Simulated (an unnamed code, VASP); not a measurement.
## Two plane-wave programs on Cr

File POSCAR:

```
Cr
1.0
   -1.4149597590      1.4149597590      1.4149597590
    1.4149597590     -1.4149597590      1.4149597590
    1.4149597590      1.4149597590     -1.4149597590
Cr
1
Direct
    0.0000000000      0.0000000000      0.0000000000
```

The input INCAR.step1:

```
SYSTEM = Cr
  ALGO = Normal
  EDIFF = 1E-5
  ENCUT = 550
  GGA = PE
  GGA_COMPAT = .FALSE.
  ISMEAR = -1
  LASPH = .TRUE.
  LCHARG = .FALSE.
  LREAL = .FALSE.
  LWAVE = .TRUE.
  NBANDS = 12
  NELM = 120
  PREC = Accurate
  SIGMA = 0.1
```

INCAR.step2

```
SYSTEM = Cr
  ALGO = Normal
  EDIFF = 1E-6
  ENCUT = 550
  GGA_COMPAT = .FALSE.
  ISIF = 2
  ISMEAR = -1
  ISTART = 1
  LASPH = .TRUE.
  LCHARG = .TRUE.
  LELF = .TRUE.
  LMIXTAU = .TRUE.
  LREAL = .FALSE.
  LVHAR = .TRUE.
  LWAVE = .FALSE.
  METAGGA = R2SCAN
  NBANDS = 12
  NELM = 120
  PREC = Accurate
  SIGMA = 0.1
```

KPOINTS

```
k-points
0
G
  9 9 9
  0 0 0
```

Input for the unnamed code:

```yaml
crystal:
  lattice:
    - [-1.414959759, 1.414959759, 1.414959759]
    - [1.414959759, -1.414959759, 1.414959759]
    - [1.414959759, 1.414959759, -1.414959759]
  atoms:
    - { symbol: Cr, position: [0.0, 0.0, 0.0] }
hamiltonian:
  xc: r2scan
  pseudopotentials:
    kind: paw
    paw:
      Cr: "pseudopotentials/Cr.paw"
basis:
  ecutwfc: 500
  fft_grid_basis: typed
kpoints:
  mp_grid: { grid: [9, 9, 9], shift: [0, 0, 0] }
magnetization:
  spin_polarized: false
scf:
  occupations: { method: fermi_dirac, width: 0.1 }
  lower_state_search: "off"
output:
  stress: true
```

Alike in both runs: task single point; functional r2SCAN; k mesh 9 × 9 × 9; occupations fermi-dirac, width 0.1 eV; no spin polarisation.

|  | VASP | unnamed code |
| --- | --- | --- |
| version | VASP 6.6.1 | unnamed code |
| potentials or method | VASP PAW PBE potentials, release 64 (Cr_pv) | plane waves (500 eV) with PAW, scalar-relativistic |
| plane-wave cutoff (eV) | 550 | 500 |
| valence electrons in the cell | 12 | 14 |

The unnamed code gave:

* pressure (GPa): -0.2

Task: Which values does VASP return?

Result: Pressure (GPa): 0.4.

VASP's potentials were made for PBE, not for r2SCAN. VASP's potentials hold 12 valence electrons a cell and the unnamed code's 14, so a difference there can come from the potentials and not from the codes.

Time and hardware:

|  | unnamed code | VASP |
| --- | --- | --- |
| wall time | 0.71 s | not given |
| run on | 2 threads | 1 core |
| processor | Arm Neoverse V1 | Intel Xeon 8259CL |
| launch command | `dft run input.yaml --threads 2 --pin off --max-ram 5120MiB --backend cpu --events-out ev --progress --plain --runs-dir out` | `mpirun -np 1 vasp_std > vasp.out` |

Each time is that of a single run on a shared host, so it is rough. A time includes anything else that the run computed. The unnamed code was a development build.
